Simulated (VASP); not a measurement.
# BeZn2S2O (P-4m2) in VASP: further runs

The runs below take BeZn2S2O through single point, with PBE.

All numbers are computed with VASP 6.6.1; they aren't measurements. Logs are shortened: lines on timing, memory, paths and dates and some standing lists are left out, and cuts for length are marked.

### 1 The cell of the first run

The structure is tetragonal, space group P-4m2 (No. 115). Conventional cell: a = 3.913 Å, b = 3.913 Å, c = 6.531 Å, α = 90.00°, β = 90.00°, γ = 90.00°. Be (site symmetry -4m2) has 4 S at 2.25 Å and 4 O at 2.77 Å and 4 Zn at 2.85 Å within 3.0 Å. Zn (site symmetry 2mm) has 2 Be at 2.85 Å and 2 O at 2.85 Å and 6 S at 2.93 to 3.34 Å and 8 Zn at 3.65 to 3.91 Å within 4.0 Å. S (site symmetry 2mm) has 2 Be at 2.25 Å and 2 O at 2.25 Å and 4 Zn at 2.93 Å within 3.0 Å. O (site symmetry -4m2) has 4 S at 2.25 Å and 4 Be at 2.77 Å and 4 Zn at 2.85 Å within 3.0 Å.

The cell was generated, and may not be a known phase.

### 2 Single point, PBE, collinear spin, ferromagnetic start

Input file INCAR:

```
ALGO = Normal
EDIFF = 1E-6
ENCUT = 600
GGA = PE
GGA_COMPAT = False
ISIF = 2
ISMEAR = 0
ISPIN = 2
LASPH = True
LCHARG = True
LELF = True
LORBIT = 11
LREAL = False
LVHAR = True
LWAVE = False
MAGMOM = 0 0 0 0 0 1
NBANDS = 35
NELM = 200
PREC = Accurate
SIGMA = 0.1
```

Input file KPOINTS:

```
k-points
0
Gamma
  4 4 4
```

Input file POSCAR:

```
BeZn2S2O
1.0
    3.9134262500      0.0000000000      0.0000000000
    0.0000000000      3.9134262500      0.0000000000
    0.0000000000      0.0000000000      6.5314267600
Be Zn S O
1 2 2 1
Direct
    0.0000000000      0.0000000000      0.0000000000
    0.5000000000      0.0000000000      0.3182089900
    0.0000000000      0.5000000000      0.6817910100
    0.5000000000      0.0000000000      0.8291289800
    0.0000000000      0.5000000000      0.1708710200
    0.5000000000      0.5000000000      0.0000000000
```

Potentials or basis: VASP PAW PBE potentials, release 64 (Be, Zn, S, O).

Started as:

```
cat potpaw_PBE.64/Be/POTCAR potpaw_PBE.64/Zn/POTCAR potpaw_PBE.64/S/POTCAR potpaw_PBE.64/O/POTCAR > POTCAR
mpirun -np 1 vasp_std > vasp.out
```

OUTCAR:

```text
EDIFF = 1E-6
   ENCUT = 600
   GGA = PE
   ISIF = 2
   ISMEAR = 0
   ISPIN = 2
   LASPH = True
   LORBIT = 11
   LREAL = False
   NELM = 200
   PREC = Accurate

 ion  position               nearest neighbor table
   1  0.000  0.000  0.000-   4 2.25   5 2.25   5 2.25   4 2.25
   2  0.500  0.000  0.318-
   3  0.000  0.500  0.682-
   4  0.500  0.000  0.829-   1 2.25   6 2.25   6 2.25   1 2.25
   5  0.000  0.500  0.171-   1 2.25   6 2.25   1 2.25   6 2.25
   6  0.500  0.500  0.000-   4 2.25   5 2.25   4 2.25   5 2.25

  LATTYP: Found a simple tetragonal cell.
 ALAT       =     3.9134262500
 C/A-ratio  =     1.6689791356

  Lattice vectors:

 A1 = (   3.9134262500,   0.0000000000,   0.0000000000)
 A2 = (   0.0000000000,   3.9134262500,   0.0000000000)
 A3 = (   0.0000000000,   0.0000000000,   6.5314267600)

Analysis of symmetry for initial positions (statically):
=====================================================================
 Subroutine PRICEL returns:
 Original cell was already a primitive cell.

 Routine SETGRP: Setting up the symmetry group for a
 simple tetragonal supercell.

 Subroutine GETGRP returns: Found  8 space group operations
 (whereof  8 operations were pure point group operations)
 out of a pool of 16 trial point group operations.

The static configuration has the point symmetry D_2d.

Analysis of symmetry for dynamics (positions and initial velocities):
=====================================================================
 Subroutine PRICEL returns:
 Original cell was already a primitive cell.

 Routine SETGRP: Setting up the symmetry group for a
 simple tetragonal supercell.

 Subroutine GETGRP returns: Found  8 space group operations
 (whereof  8 operations were pure point group operations)
 out of a pool of 16 trial point group operations.

The dynamic configuration has the point symmetry D_2d.

Analysis of structural, dynamic, and magnetic symmetry:
=====================================================================
 Subroutine PRICEL returns:
 Original cell was already a primitive cell.

 Routine SETGRP: Setting up the symmetry group for a
 simple tetragonal supercell.

 Subroutine GETGRP returns: Found  8 space group operations
 (whereof  8 operations were pure point group operations)
 out of a pool of 16 trial point group operations.

The overall configuration has the point symmetry D_2d.

 Subroutine INISYM returns: Found  8 space group operations
 (whereof  8 operations are pure point group operations),
 and found     1 'primitive' translations

----------------------------------------------------------------------------------------

                                     Primitive cell

  volume of cell :     100.0282

  direct lattice vectors                    reciprocal lattice vectors
     3.913426250  0.000000000  0.000000000     0.255530560  0.000000000  0.000000000
     0.000000000  3.913426250  0.000000000     0.000000000  0.255530560  0.000000000
     0.000000000  0.000000000  6.531426760     0.000000000  0.000000000  0.153105904

  length of vectors
     3.913426250  3.913426250  6.531426760     0.255530560  0.255530560  0.153105904

  position of ions in fractional coordinates (direct lattice)
     0.000000000  0.000000000  0.000000000
     0.500000000  0.000000000  0.318208990
     0.000000000  0.500000000  0.681791010
     0.500000000  0.000000000  0.829128980
     0.000000000  0.500000000  0.170871020
     0.500000000  0.500000000  0.000000000

  ion indices of the primitive-cell ions
   primitive index   ion index
                 1           1
                 2           2
                 3           3
                 4           4
                 5           5
                 6           6

----------------------------------------------------------------------------------------

 KPOINTS: k-points

Automatic generation of k-mesh.
 Grid dimensions read from file:
 generate k-points for:    4    4    4

 Generating k-lattice:
[... 23 lines left out ...]
  0.500000  0.250000  0.000000      4.000000
  0.500000  0.500000  0.000000      1.000000
[... 10 lines left out ...]
  0.500000  0.250000  0.500000      4.000000
  0.500000  0.500000  0.500000      1.000000
   k-points           NKPTS =     18   k-points in BZ     NKDIM =     18   number of bands    NBANDS=     35
   number of dos      NEDOS =    301   number of ions     NIONS =      6
   total plane-waves  NPLWV =  55296
   dimension x,y,z NGX =    32 NGY =   32 NGZ =   54
   dimension x,y,z NGXF=    64 NGYF=   64 NGZF=  108
   ions per type =               1   2   2   1
   NGX,Y,Z   is equivalent  to a cutoff of  13.59, 13.59, 13.74 a.u.
   NGXF,Y,Z  is equivalent  to a cutoff of  27.19, 27.19, 27.49 a.u.
 SYSTEM =  unknown system
   PREC   = accura    normal or accurate (medium, high low for compatibility)
   ISTART =      0    job   : 0-new  1-cont  2-samecut
   ICHARG =      2    charge: 1-file 2-atom 10-const
   ISPIN  =      2    spin polarized calculation?
   LNONCOLLINEAR =      F non collinear calculations
   LSORBIT =      F    spin-orbit coupling
   LASPH  =      T    aspherical Exc in radial PAW
   ENCUT  =  600.0 eV  44.10 Ry    6.64 a.u.   7.82  7.82 13.04*2*pi/ulx,y,z
   NELM   =    200;   NELMIN=  2; NELMDL= -5     # of ELM steps
   EDIFF  = 0.1E-05   stopping-criterion for ELM
   LREAL  =      F    real-space projection
   EDIFFG = 0.1E-04   stopping-criterion for IOM
   NSW    =      0    number of steps for IOM
   IBRION =     -1    ionic relax: 0-MD 1-quasi-New 2-CG
   NFREE  =      0    steps in history (QN), initial steepest desc. (CG)
   ISIF   =      2    stress and relaxation
   ISYM   =      2    0-nonsym 1-usesym 2-fastsym
   POTIM  = 0.5000    time-step for ionic-motion
   TEBEG  =    0.0;   TEEND  =   0.0 temperature during run
   PSTRESS=    0.0 pullay stress
   NELECT =      44.0000    total number of electrons
   NUPDOWN=      -1.0000    fix difference up-down
   EMIN   =  10.00;   EMAX   =-10.00  energy-range for DOS
   EFERMI =   0.00;   METHOD = LEGACY
   ISMEAR =     0;   SIGMA  =   0.10  broadening in eV -4-tet -1-fermi 0-gaus
   EFERMI_NEDOS =   21; number of points for ismear=-14 and -15
   IALGO  =     38    algorithm
   IMIX   =      4    mixing-type and parameters
     AMIX     =   0.40;   BMIX     =  1.00
     AMIX_MAG =   1.60;   BMIX_MAG =  1.00
  volume/ion in A,a.u.               =      16.67       112.50
  Fermi-wavevector in a.u.,A,eV,Ry     =   1.245045  2.352793 21.090884  1.550136
  Thomas-Fermi vector in A             =   2.379284
   LORBIT       =     11    0 simple, 1 ext, 2 COOP (PROOUT), +10 PAW based schemes
   GGA     = PE    functional components
   LHFCALC =     F    Hartree Fock is set to
   AEXX    =    0.0000 exact exchange contribution
   IVDW    =     0    specifies the selected vdW correction
   LEPSILON=     F    determine dielectric tensor
   LRPA    =     F    only Hartree local field effects (RPA)
 spin polarized calculation
 Gauss-broadening in eV      SIGMA  =   0.10
  energy-cutoff  :      600.00
  volume of cell :      100.03
 maximum number of plane-waves:      3356
 NGX is ok and might be reduce to    32

 number of electron      43.9999987 magnetization       0.0065467

 number of electron      43.9999987 magnetization      -0.0019064

 Free energy of the ion-electron system (eV)
  ---------------------------------------------------
  ext. energy  EPLUGINS =         0.00000000
  ---------------------------------------------------
  free energy    TOTEN  =       -16.61869883 eV

  energy without entropy =      -16.59019954  energy(sigma->0) =      -16.60444918

 E-fermi :   3.4758     XC(G=0):  -9.9235

 val. band max:        3.4578621991   @ k =   0.0000   0.0000   0.0000
 cond. band min:       3.4789425325   @ k =   0.2500   0.0000   0.5000
 fundamental gap:      0.0210803334
 Fermi energy:         3.4758468687

 spin component 1

 k-point     1 :       0.0000    0.0000    0.0000
  band No.  band energies     occupation
      1     -15.3640      1.00000
      2      -9.9342      1.00000
      3      -9.3815      1.00000
      4      -3.4221      1.00000
      5      -3.4221      1.00000
      6      -3.2415      1.00000
[... 655 lines left out ...]
     33      12.3852      0.00000
     34      12.3852      0.00000
 Fermi energy:         3.4758468687

 spin component 2

 k-point     1 :       0.0000    0.0000    0.0000
  band No.  band energies     occupation
      1     -15.3650      1.00000
      2      -9.9346      1.00000
      3      -9.3821      1.00000
      4      -3.4223      1.00000
      5      -3.4223      1.00000
      6      -3.2416      1.00000
[... 655 lines left out ...]
     33      12.3849      0.00000
     34      12.3849      0.00000
 [bands above 34 left out]

------------------------ aborting loop because EDIFF is reached ----------------------------------------

  FORCE on cell =-STRESS in cart. coord.  units (eV):
  Direction    XX          YY          ZZ          XY          YZ          ZX
  --------------------------------------------------------------------------------------
  -------------------------------------------------------------------------------------
  Total       -0.9151849     -0.9151849     -1.0488100      0.0000000      0.0000000      0.0000000
  in kB      -14.6587537    -14.6587537    -16.7990620      0.0000000      0.0000000      0.0000000
  external PRESSURE =     -15.3721898 kB  Pullay stress =       0.0000000 kB

 VOLUME and BASIS-vectors are now :
 -----------------------------------------------------------------------------
  energy-cutoff  :      600.00
  volume of cell :      100.03
      direct lattice vectors                 reciprocal lattice vectors
     3.913426250  0.000000000  0.000000000     0.255530560  0.000000000  0.000000000
     0.000000000  3.913426250  0.000000000     0.000000000  0.255530560  0.000000000
     0.000000000  0.000000000  6.531426760     0.000000000  0.000000000  0.153105904

 POSITION                                       TOTAL-FORCE (eV/Angst)
 -----------------------------------------------------------------------------------
      0.00000      0.00000      0.00000         0.000000     -0.000000      0.000000
      1.95671      0.00000      2.07836        -0.000000     -0.000000      0.487158
      0.00000      1.95671      4.45307        -0.000000     -0.000000     -0.487158
      1.95671      0.00000      5.41540         0.000000     -0.000000      0.937532
      0.00000      1.95671      1.11603         0.000000     -0.000000     -0.937532
      1.95671      1.95671      0.00000         0.000000      0.000000      0.000000
 -----------------------------------------------------------------------------------
    total drift:                                0.000000     -0.000000      0.000000

  FREE ENERGIE OF THE ION-ELECTRON SYSTEM (eV)
  ---------------------------------------------------
  free  energy   TOTEN  =       -16.6186988313 eV

  energy  without entropy=      -16.5901995375  energy(sigma->0) =      -16.60444918

 total charge

# of ion       s       p       d       tot
------------------------------------------
    1        0.371   0.476   0.000   0.846
    2        0.704   0.126   9.750  10.580
    3        0.704   0.126   9.750  10.580
    4        1.395   2.160   0.000   3.555
    5        1.395   2.160   0.000   3.555
    6        1.629   3.181   0.000   4.809
--------------------------------------------------
tot          6.197   8.230  19.500  33.926

 magnetization (x)

# of ion       s       p       d       tot
------------------------------------------
    1       -0.000  -0.000   0.000  -0.000
    2       -0.000  -0.000  -0.000  -0.000
    3       -0.000  -0.000  -0.000  -0.000
    4       -0.000  -0.000   0.000  -0.000
    5       -0.000  -0.000   0.000  -0.000
    6       -0.000  -0.001   0.000  -0.001
--------------------------------------------------
tot         -0.000  -0.001  -0.000  -0.001
```

Run time: 4.5 min. Hardware: 1 thread of Oxide Virtual Turin-like, shared host; peak memory 0.3 GiB.

Results:

```yaml
Free_energy: -16.6187 eV
Pressure: -1.5 GPa
Largest_force: 0.938 eV/Å
Band_gap_on_the_k_mesh: zero (filled and empty bands overlap)
Net_moment: 0.00 μB per cell
Valence_electrons_inside_the_program's_atomic_spheres: Be 0.85; Zn 10.58; S 3.56; O 4.81
```

Forces on the atoms (eV/Å):
```
Be   0.000  0.000  0.000
Zn   0.000  0.000  0.487
Zn   0.000  0.000 -0.487
S    0.000  0.000  0.938
S    0.000  0.000 -0.938
O    0.000  0.000  0.000
```

Caveat: the k points lie up to 0.40 Å⁻¹ apart, too coarse for converged energies and pressures of a metal; semilocal functionals underestimate gaps, and a narrow one can read as zero.

### 3 Single point, PBE, collinear spin, ferromagnetic start

This run uses another cell than the first one, of 18.01 Å³/atom.

Input file INCAR:

```
SYSTEM = BeZn2S2O
PREC     = Accurate       ! precision mode
ENCUT    = 600            ! plane-wave cutoff, eV
EDIFF    = 1E-6           ! SCF threshold, eV
ISMEAR   = 0              ! smearing method
SIGMA    = 0.1            ! smearing width, eV
LREAL    = .False.        ! projectors in reciprocal space
LASPH    = .True.         ! aspherical terms in the spheres
NELM     = 200            ! most SCF steps
ALGO     = Normal         ! electronic algorithm
ISIF     = 2              ! what is computed and relaxed
LWAVE    = .False.        ! write WAVECAR
LCHARG   = .True.         ! write CHGCAR
ISPIN    = 2              ! spin polarisation
MAGMOM   = 0 0 0 0 0 1    ! initial moments
LORBIT   = 11             ! projections on sites
GGA      = PE             ! functional
LELF     = .True.         ! ELF
LVHAR    = .True.       
NBANDS   = 35             ! bands
GGA_COMPAT= .False.
```

Input file KPOINTS:

```
Automatic mesh
0
Gamma
  4 4 4
  0 0 0
```

Input file POSCAR:

```
BeZn2S2O
1.0
    3.9720399081      0.0000000000      0.0000000000
    0.0000000000      3.9720399081      0.0000000000
    0.0000000000      0.0000000000      6.8479038826
Be Zn S O
1 2 2 1
Direct
    0.0000000000      0.0000000000      0.0000000000
    0.5000000000      0.0000000000      0.5349028267
    0.0000000000      0.5000000000      0.4650971733
    0.5000000000      0.0000000000      0.9112820372
    0.0000000000      0.5000000000      0.0887179628
    0.5000000000      0.5000000000      0.0000000000
```

Potentials or basis: VASP PAW PBE potentials, release 64 (Be, Zn, S, O).

Started as:

```
cat potpaw_PBE.64/Be/POTCAR potpaw_PBE.64/Zn/POTCAR potpaw_PBE.64/S/POTCAR potpaw_PBE.64/O/POTCAR > POTCAR
mpirun -np 1 vasp_std > vasp.out
```

Run time: 3.5 min. Hardware: 1 thread of Oxide Virtual Turin-like, shared host; peak memory 0.31 GiB.

Results (log left out):

```
Free energy                                           : -18.5975 eV
Pressure                                              : 0.1 GPa
Largest force                                         : 0.028 eV/Å
Band gap on the k mesh                                : zero (filled and empty bands overlap)
Net moment                                            : 0.03 μB per cell
Valence electrons inside the program's atomic spheres : Be 1.05; Zn 10.61; S 3.63; O 4.85
```

Forces on the atoms (eV/Å):
```
Be   0.000  0.000  0.000
Zn   0.000  0.000 -0.006
Zn   0.000  0.000  0.006
S    0.000  0.000  0.028
S    0.000  0.000 -0.028
O    0.000  0.000  0.000
```

Stress tensor (GPa, compression positive):
```
0.06 0.00 0.00
0.00 0.06 0.00
0.00 0.00 0.14
```

Levels at points of the mesh, in eV from the Fermi level:
Spin up:
```tsv
k point	band 20	band 21	band 22	band 23	band 24	band 25
(0.00, 0.00, 0.00)	-2.80	-2.48	1.82	1.82	2.47	3.20
(0.50, 0.00, 0.00)	-2.77	-1.84	-0.99	0.08	2.25	2.27
(0.50, 0.50, 0.00)	-1.84	-1.77	-0.61	-0.61	-0.40	0.14
(0.00, 0.00, 0.50)	-3.77	-1.82	1.50	1.60	1.60	3.24
(0.50, 0.00, 0.50)	-2.80	-1.83	-0.95	-0.04	1.89	2.21
(0.50, 0.50, 0.50)	-1.92	-1.38	-0.33	0.01	0.05	0.05
```
Spin down:
```
           k point  band 18  band 19  band 20  band 21  band 22  band 23  band 24  band 25  band 26  band 27
(0.00, 0.00, 0.00)    -3.76    -3.76    -2.79    -2.48     1.84     1.84     2.47     3.21     3.21     3.26
(0.50, 0.00, 0.00)    -4.49    -4.14    -2.77    -1.83    -0.98     0.10     2.26     2.27     4.72     5.03
(0.50, 0.50, 0.00)    -3.22    -1.84    -1.84    -1.75    -0.60    -0.60    -0.40     0.15     1.22     4.75
(0.00, 0.00, 0.50)    -3.90    -3.77    -3.77    -1.81     1.50     1.61     1.61     3.24     3.61     3.61
(0.50, 0.00, 0.50)    -4.04    -3.70    -2.80    -1.82    -0.95    -0.02     1.89     2.22     3.72     4.13
(0.50, 0.50, 0.50)    -3.47    -1.91    -1.91    -1.36    -0.33     0.01     0.05     0.05     1.39     3.83
```

Caveat: the k points lie up to 0.40 Å⁻¹ apart, too coarse for converged energies and pressures of a metal.

The gap in the log of VASP goes by the Fermi energy; the results here count the filled bands.